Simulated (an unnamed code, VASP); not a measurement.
## TeW: VASP beside the unnamed code

File INCAR:

```
PREC = Accurate
ENCUT = 600
EDIFF = 1E-6
ISMEAR = 0
SIGMA = 0.1
LREAL = F
LASPH = T
NELM = 80
ALGO = Normal
ISIF = 3
LWAVE = F
LCHARG = F
GGA = PE
IBRION = 2
NSW = 100
EDIFFG = -0.01
```

KPOINTS

```
Automatic mesh
0
Gamma
  18 18 6
```

Contents of POSCAR:

```
TeW
1.0
    3.2779769778      0.0000000000      0.0000000000
   -1.6389884889      2.8388113358      0.0000000000
    0.0000000000      0.0000000000      9.2229189377
Te W
2 2
Direct
    0.3333333333      0.6666666667      1.0425654250
    0.6666666667      0.3333333333      0.5425654250
    0.3333333333      0.6666666667      0.3395345750
    0.6666666667      0.3333333333      0.8395345750
```

Input for the unnamed code:

```yaml
crystal:
  lattice:
    - [3.2779769778, 0.0, 0.0]
    - [-1.6389884889, 2.8388113358, 0.0]
    - [0.0, 0.0, 9.2229189377]
  atoms:
    - { symbol: Te, position: [0.3333333333, 0.6666666667, 1.042565425] }
    - { symbol: Te, position: [0.6666666667, 0.3333333333, 0.542565425] }
    - { symbol: W, position: [0.3333333333, 0.6666666667, 0.339534575] }
    - { symbol: W, position: [0.6666666667, 0.3333333333, 0.839534575] }
basis:
  ecutwfc: 420
kpoints:
  mp_grid: { grid: [18, 18, 6] }
hamiltonian:
  xc: pbe
scf:
  occupations: { method: gaussian, width: 0.1 }
output:
  forces: true
  stress: true
  eigenvalues: true
relax:
  adjacent_minimum: "off"
  f_tol: 0.01
  max_steps: 80
  cell: { stress_tol: 0.05 }
```

Alike in both runs: task relaxation of cell and atoms; functional PBE; k mesh 18 × 18 × 6; occupations gaussian, width 0.1 eV; no spin polarisation.

|  | VASP | unnamed code |
| --- | --- | --- |
| version | VASP 6.6.1 | unnamed code |
| potentials or method | VASP PAW PBE potentials, release 64 (Te, W_sv) | scalar-relativistic, plane waves, PAW |
| plane-wave cutoff (eV) | 600 | 420 |
| valence electrons in the cell | 40 | 60 |

```tsv
	VASP	unnamed code	unnamed code less VASP
gap on the k mesh at the Fermi level, each at its own relaxed structure (eV)	none	none	-
relaxed volume (Å³/atom)	21.46	21.46	0.000
relaxed length of the cell vector where the two differ most in proportion (Å)	3.278	3.278	0.0000
```

A gap of «none» marks a metal or a gap that the smearing closes. VASP's potentials hold 40 valence electrons a cell and the unnamed code's 60, so a difference there can come from the potentials and not from the codes.

Neither program's run includes spin-orbit coupling. Noted on VASP's run: the relaxation stopped at its first step, so nothing moved.

Cost of the runs:

|  | VASP | unnamed code |
| --- | --- | --- |
| wall time | not given | 70 s |
| run on | 1 core | 1 thread |
| processor | Intel Xeon 6975P-C (Granite Rapids) | Intel Xeon Platinum 8488C (Sapphire Rapids) |
| launch command | `mpirun -np 1 vasp_std > vasp.out` | `dft run input.yaml --threads 1 --pin off --max-ram 2560MiB --backend cpu --events-out ev --progress --plain --runs-dir out` |

Each time is that of a single run on a host shared with other jobs, which can slow it. The unnamed code's time covers its whole relaxation, of 2 steps. The unnamed code was a development build.
